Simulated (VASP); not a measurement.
Write the native input for VASP 6.6.1 that does the following.

| Item | Value |
| --- | --- |
| Task | single point |
| Functional | LDA |
| Potentials or basis | VASP PAW LDA potentials, release 64 (In_d, Sb) |
| Cutoff | 500 eV |
| k mesh | 10 × 8 × 10 |
| Occupations | gaussian, width 0.1 eV |
| Spin | no spin polarisation |
| Dipole correction | no |
| Further INCAR settings | ALGO = Normal; EDIFF = 1e-06; NBANDS = 26 |

The structure of InSb lies in POSCAR:

```
InSb
1.0
    4.5321696610      0.0000000000      0.0000000000
    0.0000000000      6.4094558015      0.0000000000
    0.0000000000      0.0000000000      4.5822418861
In Sb
2 2
Direct
    0.0000000000      0.0009719108      0.0000000000
    0.5000000000      0.5009719108      0.5000000000
    0.0000000000      0.2490280892      0.5000000000
    0.5000000000      0.7490280892      0.0000000000
```

These files were run (other wordings do the same):

INCAR

```
  PREC = Accurate
  ENCUT = 500
  EDIFF = 1E-6
  ISMEAR = 0
  SIGMA = 0.1
  LREAL = False
  LASPH = True
  NELM = 120
  ALGO = Normal
  ISIF = 2
  LWAVE = False
  LCHARG = False
  NBANDS = 26
  GGA_COMPAT = False
```

KPOINTS

```
regular mesh
0
Gamma
  10 8 10
```

Potentials or basis: VASP PAW LDA potentials, release 64 (In_d, Sb).

Command:

```console
$ cat potpaw_LDA.64/In_d/POTCAR potpaw_LDA.64/Sb/POTCAR > POTCAR
$ mpirun -np 1 vasp_std > vasp.out
```

Results of the run:

```json
{"Pressure": "0.5 GPa", "Band gap on the k mesh": "0.01 eV"}
```

Caveat: the smearing spreads over this small gap; semilocal functionals underestimate gaps, and a narrow one can read as zero; spin-orbit coupling is left out, which moves the levels of the heavy elements.

Run time: 2.7 min on 1 thread of Intel(R) Xeon(R) 6975P-C (Granite Rapids), with other jobs on the host, peak memory 0.58 GiB.
